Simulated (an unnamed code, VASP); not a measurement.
One calculation of Cs, two programs

INCAR

```
SYSTEM = Cs
PREC     = Accurate       ! precision mode
ENCUT    = 600            ! plane-wave cutoff, eV
EDIFF    = 1E-7           ! SCF threshold, eV
ISMEAR   = -1             ! smearing method
SIGMA    = 0.1            ! smearing width, eV
LREAL    = .False.        ! projectors in reciprocal space
LASPH    = .True.         ! aspherical terms in the spheres
NELM     = 60             ! most SCF steps
ALGO     = Normal         ! electronic algorithm
ISIF     = 3              ! what is computed and relaxed
LWAVE    = .False.        ! write WAVECAR
LCHARG   = .False.        ! write CHGCAR
GGA      = RP             ! functional
IBRION   = 2              ! ionic algorithm
NSW      = 80             ! ionic steps
EDIFFG   = -0.01          ! ionic threshold
```

File KPOINTS:

```
Automatic mesh
0
Gamma
  5 5 5
  0 0 0
```

The input POSCAR:

```
Cs
1.0
    0.0000000000      5.3027061682      5.3027061682
    5.3027061682      0.0000000000      5.3027061682
    5.3027061682      5.3027061682      0.0000000000
Cs
2
Direct
    0.1250000000      0.1250000000      0.1250000000
    0.8750000000      0.8750000000      0.8750000000
```

Input for the unnamed code:

```yaml
crystal:
  lattice:
    - [0.0, 5.3027061682, 5.3027061682]
    - [5.3027061682, 0.0, 5.3027061682]
    - [5.3027061682, 5.3027061682, 0.0]
  atoms:
    - { symbol: Cs, position: [0.125, 0.125, 0.125] }
    - { symbol: Cs, position: [0.875, 0.875, 0.875] }
hamiltonian:
  xc: rpbe
  pseudopotentials:
    kind: paw
    paw:
      Cs: "pseudopotentials/Cs.paw"
basis:
  ecutwfc: 420
  fft_grid_basis: typed
kpoints:
  mp_grid: { grid: [5, 5, 5], shift: [0, 0, 0] }
magnetization:
  spin_polarized: false
scf:
  occupations: { method: fermi_dirac, width: 0.1 }
relax:
  max_steps: 60
  f_tol: 0.01
  cell: {}
```

Alike in both runs: task relaxation of cell and atoms; functional RPBE; k mesh 5 × 5 × 5; occupations fermi-dirac, width 0.1 eV; no spin polarisation.

```csv
,VASP,unnamed code
version,VASP 6.6.1,unnamed code
potentials or method,"VASP PAW PBE potentials, release 64 (Cs_sv), cutoff 600 eV","plane waves (420 eV) with PAW, scalar-relativistic"
valence electrons in the cell,18,18
```

|  | VASP | unnamed code | unnamed code less VASP |
| --- | --- | --- | --- |
| relaxed volume (Å³/atom) | 216.76 | 210.61 | -6.149 |
| relaxed cell length with the largest relative difference (Å) | 8.495 | 8.414 | -0.0811 |

VASP's potentials were made for PBE, not for RPBE.

Spin-orbit coupling is off throughout. Noted on VASP's run: the volume moved by over 15 %.
